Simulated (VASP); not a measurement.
# MoS2 in VASP: single point with r2SCAN

Aim: the single point of MoS2 with r2SCAN.

All numbers are computed with VASP 6.6.1; they aren't measurements. Logs are shortened: lines on timing, memory, paths and dates and some standing lists are left out, and cuts for length are marked.

### 1 The cell of the first run

The cell holds a sheet with vacuum, 3 atoms: a = 3.117 Å, b = 3.117 Å, c = 19.128 Å, α = 90.00°, β = 90.00°, γ = 120.00°.

### 2 Single point, r2SCAN

Contents of POSCAR:

```
MoS2
1.0
    3.1168845980      0.0000000000      0.0000000000
   -1.5584422990      2.6993012426      0.0000000000
    0.0000000000      0.0000000000     19.1282978127
S Mo
2 1
Direct
    0.6666666667      0.3333333333      0.4182285365
    0.6666666667      0.3333333333      0.5817714635
    0.3333333333      0.6666666667      0.5000000000
```

Contents of INCAR.step1:

```
SYSTEM = MoS2
ALGO = Normal ; DIPOL = 0.5 0.5 0.500
EDIFF = 1E-5 ; ENCUT = 440
GGA = PE ; GGA_COMPAT = .FALSE.
IDIPOL = 3 ; ISMEAR = 0
LASPH = .TRUE. ; LCHARG = .FALSE.
LDIPOL = .TRUE. ; LREAL = .FALSE.
LWAVE = .TRUE. ; NBANDS = 20
NELM = 120 ; NELMDL = -8
PREC = Accurate ; SIGMA = 0.03
```

Contents of INCAR.step2:

```
SYSTEM = MoS2
ALGO = Normal ; DIPOL = 0.5 0.5 0.500
EDIFF = 1E-6 ; ENCUT = 440
GGA_COMPAT = .FALSE. ; IDIPOL = 3
ISIF = 2 ; ISMEAR = 0
ISTART = 1 ; LASPH = .TRUE.
LCHARG = .FALSE. ; LDIPOL = .TRUE.
LMIXTAU = .TRUE. ; LREAL = .FALSE.
LWAVE = .FALSE. ; METAGGA = R2SCAN
NBANDS = 20 ; NELM = 120
PREC = Accurate ; SIGMA = 0.03
```

Contents of KPOINTS:

```
k-points
0
G
  12 12 1
  0 0 0
```

Potentials or basis: VASP PAW PBE potentials, release 64 (S, Mo_sv).

Launch:

```bash
$ cat potpaw_PBE.64/S/POTCAR potpaw_PBE.64/Mo_sv/POTCAR > POTCAR
$ cp INCAR.step1 INCAR
$ mpirun -np 1 vasp_std > vasp.out
$ cp INCAR.step2 INCAR
$ mpirun -np 1 vasp_std > vasp.out
```

OUTCAR:

```text
SYSTEM = MoS2
   EDIFF = 1E-6
   ENCUT = 440
   ISIF = 2
   ISMEAR = 0
   ISTART = 1
   LASPH = .TRUE.
   LREAL = .FALSE.
   METAGGA = R2SCAN
   NELM = 120
   PREC = Accurate

 ion  position               nearest neighbor table
   1  0.667  0.333  0.418-   3 2.38   3 2.38   3 2.38
   2  0.667  0.333  0.582-   3 2.38   3 2.38   3 2.38
   3  0.333  0.667  0.500-   1 2.38   2 2.38   1 2.38   2 2.38   1 2.38   2 2.38

  LATTYP: Found a hexagonal cell.
 ALAT       =     3.1168845980
 C/A-ratio  =     6.1369926320

  Lattice vectors:

 A1 = (   3.1168845980,   0.0000000000,   0.0000000000)
 A2 = (  -1.5584422990,   2.6993012426,   0.0000000000)
 A3 = (   0.0000000000,   0.0000000000,  19.1282978127)

Analysis of symmetry for initial positions (statically):
=====================================================================
 Subroutine PRICEL returns:
 Original cell was already a primitive cell.

 Routine SETGRP: Setting up the symmetry group for a
 hexagonal supercell.

 Subroutine GETGRP returns: Found 12 space group operations
 (whereof 12 operations were pure point group operations)
 out of a pool of 24 trial point group operations.

The static configuration has the point symmetry D_3h.

Analysis of symmetry for dynamics (positions and initial velocities):
=====================================================================
 Subroutine PRICEL returns:
 Original cell was already a primitive cell.

 Routine SETGRP: Setting up the symmetry group for a
 hexagonal supercell.

 Subroutine GETGRP returns: Found 12 space group operations
 (whereof 12 operations were pure point group operations)
 out of a pool of 24 trial point group operations.

The dynamic configuration has the point symmetry D_3h.

 Subroutine INISYM returns: Found 12 space group operations
 (whereof 12 operations are pure point group operations),
 and found     1 'primitive' translations

----------------------------------------------------------------------------------------

                                     Primitive cell

  volume of cell :     160.9342

  direct lattice vectors                    reciprocal lattice vectors
     3.116884598  0.000000000  0.000000000     0.320833181  0.185233123  0.000000000
    -1.558442299  2.699301243  0.000000000     0.000000000  0.370466247  0.000000000
     0.000000000  0.000000000 19.128297813     0.000000000  0.000000000  0.052278567

  length of vectors
     3.116884598  3.116884598 19.128297813     0.370466247  0.370466247  0.052278567

  position of ions in fractional coordinates (direct lattice)
     0.666666667  0.333333333  0.418228537
     0.666666667  0.333333333  0.581771463
     0.333333333  0.666666667  0.500000000

  ion indices of the primitive-cell ions
   primitive index   ion index
                 1           1
                 2           2
                 3           3

----------------------------------------------------------------------------------------

 KPOINTS: k-points

Automatic generation of k-mesh.
 Grid dimensions read from file:
 generate k-points for:   12   12    1

 Generating k-lattice:

  Cartesian coordinates                     Fractional coordinates (reciprocal lattice)
     0.026736098  0.015436094  0.000000000     0.083333333  0.000000000  0.000000000
     0.000000000  0.030872187  0.000000000     0.000000000  0.083333333  0.000000000
     0.000000000  0.000000000  0.052278567     0.000000000  0.000000000  1.000000000

  Length of vectors
     0.030872187  0.030872187  0.052278567

  Shift w.r.t. Gamma in fractional coordinates (k-lattice)
     0.000000000  0.000000000  0.000000000

 Subroutine IBZKPT returns following result:
 ===========================================

 Found     19 irreducible k-points:

 Following reciprocal coordinates:
            Coordinates               Weight
  0.000000  0.000000  0.000000      1.000000
  0.083333  0.000000  0.000000      6.000000
  0.166667  0.000000  0.000000      6.000000
  0.250000  0.000000  0.000000      6.000000
  0.333333  0.000000  0.000000      6.000000
  0.416667 -0.000000  0.000000      6.000000
[... 11 lines left out ...]
  0.333333  0.250000  0.000000     12.000000
  0.333333  0.333333  0.000000      2.000000
   k-points           NKPTS =     19   k-points in BZ     NKDIM =     19   number of bands    NBANDS=     20
   number of dos      NEDOS =    301   number of ions     NIONS =      3
   total plane-waves  NPLWV =  80640
   dimension x,y,z NGX =    24 NGY =   24 NGZ =  140
   dimension x,y,z NGXF=    48 NGYF=   48 NGZF=  280
   ions per type =               2   1
   NGX,Y,Z   is equivalent  to a cutoff of  12.80, 12.80, 12.17 a.u.
   NGXF,Y,Z  is equivalent  to a cutoff of  25.60, 25.60, 24.34 a.u.
 SYSTEM =  MoS2
   PREC   = accura    normal or accurate (medium, high low for compatibility)
   ISTART =      1    job   : 0-new  1-cont  2-samecut
   ICHARG =      0    charge: 1-file 2-atom 10-const
   ISPIN  =      1    spin polarized calculation?
   LNONCOLLINEAR =      F non collinear calculations
   LSORBIT =      F    spin-orbit coupling
   LASPH  =      T    aspherical Exc in radial PAW
   ENCUT  =  440.0 eV  32.34 Ry    5.69 a.u.   5.33  5.33 32.72*2*pi/ulx,y,z
   NELM   =    120;   NELMIN=  2; NELMDL=  0     # of ELM steps
   EDIFF  = 0.1E-05   stopping-criterion for ELM
   LREAL  =      F    real-space projection
   EDIFFG = 0.1E-04   stopping-criterion for IOM
   NSW    =      0    number of steps for IOM
   IBRION =     -1    ionic relax: 0-MD 1-quasi-New 2-CG
   NFREE  =      0    steps in history (QN), initial steepest desc. (CG)
   ISIF   =      2    stress and relaxation
   ISYM   =      2    0-nonsym 1-usesym 2-fastsym
   POTIM  = 0.5000    time-step for ionic-motion
   TEBEG  =    0.0;   TEEND  =   0.0 temperature during run
   PSTRESS=    0.0 pullay stress
   NELECT =      26.0000    total number of electrons
   NUPDOWN=      -1.0000    fix difference up-down
   EMIN   =  10.00;   EMAX   =-10.00  energy-range for DOS
   EFERMI =   0.00;   METHOD = LEGACY
   ISMEAR =     0;   SIGMA  =   0.03  broadening in eV -4-tet -1-fermi 0-gaus
   EFERMI_NEDOS =   21; number of points for ismear=-14 and -15
   IALGO  =     38    algorithm
   IMIX   =      4    mixing-type and parameters
     AMIX     =   0.40;   BMIX     =  1.00
     AMIX_MAG =   1.60;   BMIX_MAG =  1.00
  volume/ion in A,a.u.               =      53.64       362.01
  Fermi-wavevector in a.u.,A,eV,Ry     =   0.891627  1.684930 10.816611  0.794998
  Thomas-Fermi vector in A             =   2.013471
   LORBIT       =      0    0 simple, 1 ext, 2 COOP (PROOUT), +10 PAW based schemes
   METAGGA = R2SCAN    functional components
   LHFCALC =     F    Hartree Fock is set to
   AEXX    =    0.0000 exact exchange contribution
   IVDW    =     0    specifies the selected vdW correction
   LEPSILON=     F    determine dielectric tensor
   LRPA    =     F    only Hartree local field effects (RPA)
 non-spin polarized calculation
 Gauss-broadening in eV      SIGMA  =   0.03
  energy-cutoff  :      440.00
  volume of cell :      160.93
 maximum number of plane-waves:      3407
 NGX is ok and might be reduce to    24

 dipolmoment           0.000000      0.000000      0.000000 electrons x Angstroem

 number of electron      25.9999995 magnetization

 dipolmoment           0.000000      0.000000     -0.000000 electrons x Angstroem

 Free energy of the ion-electron system (eV)
  ---------------------------------------------------
  ext. energy  EPLUGINS =         0.00000000
  ---------------------------------------------------
  free energy    TOTEN  =       -44.95217057 eV

  energy without entropy =      -44.95217057  energy(sigma->0) =      -44.95217057

 E-fermi :  -1.7035     XC(G=0):  -4.1156

 val. band max:       -1.8353693865   @ k =   0.3333   0.3333   0.0000
 cond. band min:       0.1829918830   @ k =   0.3333   0.3333   0.0000
 fundamental gap:      2.0183612695
 Fermi energy:        -1.7035286106

 k-point     1 :       0.0000    0.0000    0.0000
  band No.  band energies     occupation
      1     -64.5644      2.00000
      2     -38.0292      2.00000
      3     -37.7325      2.00000
      4     -37.7325      2.00000
      5     -16.8372      2.00000
      6     -15.4287      2.00000
[... 12 lines left out ...]
     19       4.3778      0.00000
     20       4.9870      0.00000

 k-point     2 :       0.0833    0.0000    0.0000
  band No.  band energies     occupation
      1     -64.5607      2.00000
      2     -38.0223      2.00000
      3     -37.7667      2.00000
      4     -37.7402      2.00000
      5     -16.7203      2.00000
      6     -15.3814      2.00000
[... 12 lines left out ...]
     19       4.5206      0.00000
     20       5.1808      0.00000

 k-point     3 :       0.1667    0.0000    0.0000
  band No.  band energies     occupation
      1     -64.5507      2.00000
      2     -38.0033      2.00000
      3     -37.8592      2.00000
      4     -37.7611      2.00000
      5     -16.3875      2.00000
      6     -15.2470      2.00000
[... 12 lines left out ...]
     19       4.9396      0.00000
     20       5.6059      0.00000

 k-point     4 :       0.2500    0.0000    0.0000
  band No.  band energies     occupation
      1     -64.5371      2.00000
      2     -37.9835      2.00000
      3     -37.9773      2.00000
      4     -37.7896      2.00000
      5     -15.8934      2.00000
      6     -15.0496      2.00000
[... 12 lines left out ...]
     19       5.5939      0.00000
     20       6.2096      0.00000

 k-point     5 :       0.3333    0.0000    0.0000
  band No.  band energies     occupation
      1     -64.5233      2.00000
      2     -38.1056      2.00000
      3     -37.9511      2.00000
      4     -37.8178      2.00000
      5     -15.3351      2.00000
      6     -14.8324      2.00000
[... 12 lines left out ...]
     19       6.2813      0.00000
     20       6.7377      0.00000

 k-point     6 :       0.4167   -0.0000    0.0000
  band No.  band energies     occupation
      1     -64.5132      2.00000
      2     -38.1937      2.00000
      3     -37.9319      2.00000
      4     -37.8384      2.00000
      5     -14.8654      2.00000
      6     -14.6575      2.00000
[... 12 lines left out ...]
     19       6.5164      0.00000
     20       6.8751      0.00000

 k-point     7 :       0.5000    0.0000    0.0000
  band No.  band energies     occupation
      1     -64.5096      2.00000
      2     -38.2257      2.00000
      3     -37.9248      2.00000
      4     -37.8459      2.00000
      5     -14.6752      2.00000
      6     -14.5894      2.00000
[... 12 lines left out ...]
     19       6.6433      0.00000
     20       7.2186      0.00000
[... 162 lines left out ...]
 k-point    15 :       0.3333    0.1667    0.0000
  band No.  band energies     occupation
      1     -64.5096      2.00000
      2     -38.1642      2.00000
      3     -37.9249      2.00000
      4     -37.9104      2.00000
      5     -14.6996      2.00000
      6     -14.5681      2.00000
[... 12 lines left out ...]
     19       7.5204      0.00000
     20       7.5287      0.00000

 k-point    16 :       0.4167    0.1667    0.0000
  band No.  band energies     occupation
      1     -64.5064      2.00000
      2     -38.1855      2.00000
      3     -37.9237      2.00000
      4     -37.9188      2.00000
      5     -14.5326      2.00000
      6     -14.5023      2.00000
[... 12 lines left out ...]
     19       7.9898      0.00000
     20       8.0597      0.00000

 k-point    17 :       0.2500    0.2500    0.0000
  band No.  band energies     occupation
      1     -64.5096      2.00000
      2     -38.1350      2.00000
      3     -37.9406      2.00000
      4     -37.9249      2.00000
      5     -14.7075      2.00000
      6     -14.5609      2.00000
[... 12 lines left out ...]
     19       7.2045      0.00000
     20       7.5783      0.00000

 k-point    18 :       0.3333    0.2500    0.0000
  band No.  band energies     occupation
      1     -64.5045      2.00000
      2     -38.1409      2.00000
      3     -37.9900      2.00000
      4     -37.9153      2.00000
      5     -14.4502      2.00000
      6     -14.4488      2.00000
[... 12 lines left out ...]
     19       7.0174      0.00000
     20       8.2039      0.00000

 k-point    19 :       0.3333    0.3333    0.0000
  band No.  band energies     occupation
      1     -64.5027      2.00000
      2     -38.1034      2.00000
      3     -38.0482      2.00000
      4     -37.9118      2.00000
      5     -14.4012      2.00000
      6     -14.3571      2.00000
[... 12 lines left out ...]
     19       6.3428      0.00000
     20       8.5084      0.00000

------------------------ aborting loop because EDIFF is reached ----------------------------------------

 vacuum level on the upper side and lower side of the slab       (xc-potential included)         0.056         0.056

  FORCE on cell =-STRESS in cart. coord.  units (eV):
  Direction    XX          YY          ZZ          XY          YZ          ZX
  --------------------------------------------------------------------------------------
  -------------------------------------------------------------------------------------
  Total        2.3303256      2.3303256      0.6157135      0.0000000      0.0000000      0.0000000
  in kB       23.1995091     23.1995091      6.1297231      0.0000000      0.0000000      0.0000000
  external PRESSURE =      17.5095804 kB  Pullay stress =       0.0000000 kB

 VOLUME and BASIS-vectors are now :
 -----------------------------------------------------------------------------
  energy-cutoff  :      440.00
  volume of cell :      160.93
      direct lattice vectors                 reciprocal lattice vectors
     3.116884598  0.000000000  0.000000000     0.320833181  0.185233123  0.000000000
    -1.558442299  2.699301243  0.000000000     0.000000000  0.370466247  0.000000000
     0.000000000  0.000000000 19.128297813     0.000000000  0.000000000  0.052278567

 POSITION                                       TOTAL-FORCE (eV/Angst)
 -----------------------------------------------------------------------------------
      1.55844      0.89977      8.00000        -0.000000     -0.000000     -0.214348
      1.55844      0.89977     11.12830        -0.000000      0.000000      0.214348
     -0.00000      1.79953      9.56415         0.000000      0.000000      0.000000
 -----------------------------------------------------------------------------------
    total drift:                                0.000000     -0.000000     -0.000000

  FREE ENERGIE OF THE ION-ELECTRON SYSTEM (eV)
  ---------------------------------------------------
  free  energy   TOTEN  =       -44.9521705701 eV

  energy  without entropy=      -44.9521705701  energy(sigma->0) =      -44.95217057

 vacuum level on the upper side and lower side of the slab         4.285         4.285
```

Run time: 3.6 min. Hardware: 1 thread of Intel Xeon 8481C, shared host; peak memory 0.31 GiB.

Results:

```yaml
Free_energy: -44.9522 eV
Largest_force: 0.214 eV/Å
Band_gap_on_the_k_mesh: 2.02 eV
```

Forces on the atoms (eV/Å):
```
S    0.000  0.000 -0.214
S    0.000  0.000  0.214
Mo   0.000  0.000  0.000
```

Levels at points of the mesh, in eV from the valence-band top:
```csv
k point,band 9,band 10,band 11,band 12,band 13,band 14,band 15,band 16,band 17,band 18
"(0.00, 0.00, 0.00)",-2.73,-2.07,-1.53,-1.53,-0.15,3.13,3.13,3.36,3.36,5.96
"(0.50, 0.00, 0.00)",-4.40,-3.38,-2.16,-0.95,-0.69,2.64,3.14,4.32,4.75,6.74
```

Caveat: the PAW data sets were made with another functional, which shifts forces and pressure a little.
